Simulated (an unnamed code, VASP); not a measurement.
**Two plane-wave programs on Te2Mo**

File INCAR:

```
PREC = Accurate
ENCUT = 520
EDIFF = 1E-6
ISMEAR = -1
SIGMA = 0.02
LREAL = False
LASPH = True
NELM = 80
ALGO = Normal
ISIF = 2
LWAVE = False
LCHARG = True
LDIPOL = True
IDIPOL = 3
DIPOL = 0.5 0.5 0.290
GGA = PE
LELF = True
LVHAR = True
LVACPOTAV = True
NBANDS = 20
```

The input KPOINTS:

```
Automatic mesh
0
Gamma
  12 12 1
```

File POSCAR:

```
Te2Mo
1.0
    3.5304964801      0.0000000000      0.0000000000
   -1.7652482400      3.0574996398      0.0000000000
    0.0000000000      0.0000000000     30.9977795776
Mo Te
1 2
Direct
    0.0000000000      0.0000000000      0.2903433769
    0.3333333333      0.6666666667      0.3493059998
    0.6666666667      0.3333333333      0.2313807541
```

Input for the unnamed code:

```yaml
crystal:
  lattice:
    - [3.5304964801, 0.0, 0.0]
    - [-1.76524824, 3.0574996398, 0.0]
    - [0.0, 0.0, 30.9977795776]
  atoms:
    - { symbol: Mo, position: [0.0, 0.0, 0.2903433769] }
    - { symbol: Te, position: [0.3333333333, 0.6666666667, 0.3493059998] }
    - { symbol: Te, position: [0.6666666667, 0.3333333333, 0.2313807541] }
  periodic: [true, true, false]
kpoints:
  mp_grid: { grid: [12, 12, 1] }
  band_path:
    path:
      - [0.0, 0.0, 0.0]
      - [0.5, 0.0, 0.0]
      - [0.3333333333, 0.3333333333, 0.0]
      - [0.25, 0.25, 0.0]
    npoints: 1
hamiltonian:
  xc: pbe
scf:
  occupations: { method: fermi_dirac, width: 0.02 }
  n_extra_bands: 4
output:
  forces: true
  stress: true
  eigenvalues: true
```

Alike in both runs: task single point; functional PBE; k mesh 12 × 12 × 1; occupations fermi-dirac, width 0.02 eV; no spin polarisation.

|  | VASP | unnamed code |
| --- | --- | --- |
| version | VASP 6.6.1 | unnamed code |
| potentials or method | VASP PAW PBE potentials, release 64 (Mo_sv, Te) | plane waves, PAW |
| plane-wave cutoff (eV) | 520 | 420 |
| valence electrons in the cell | 26 | 46 |

|  | VASP | unnamed code | unnamed code less VASP |
| --- | --- | --- | --- |
| rms of the force components (eV/Å) | 0.122 | 0.117 | -0.0056 |

Atom by atom the forces differ by 0.006 eV/Å (rms over components). The functional is the same, so the differences come from potentials, cutoffs and numerics. VASP's potentials hold 26 valence electrons a cell and the unnamed code's 46, so a difference there can come from the potentials and not from the codes.

Neither program's run includes spin-orbit coupling.

Time and hardware:

- unnamed code: 6.5 s of wall time on 2 threads of an Arm Neoverse V1, started by `dft run input.yaml --threads 2 --pin off --max-ram 2764MiB --backend cpu --events-out ev --progress --plain --runs-dir out`.

Each run was timed once on a host shared with other jobs, which can slow it. A time includes anything else that the run computed. The unnamed code was a development build. These times show the scale of the cost.
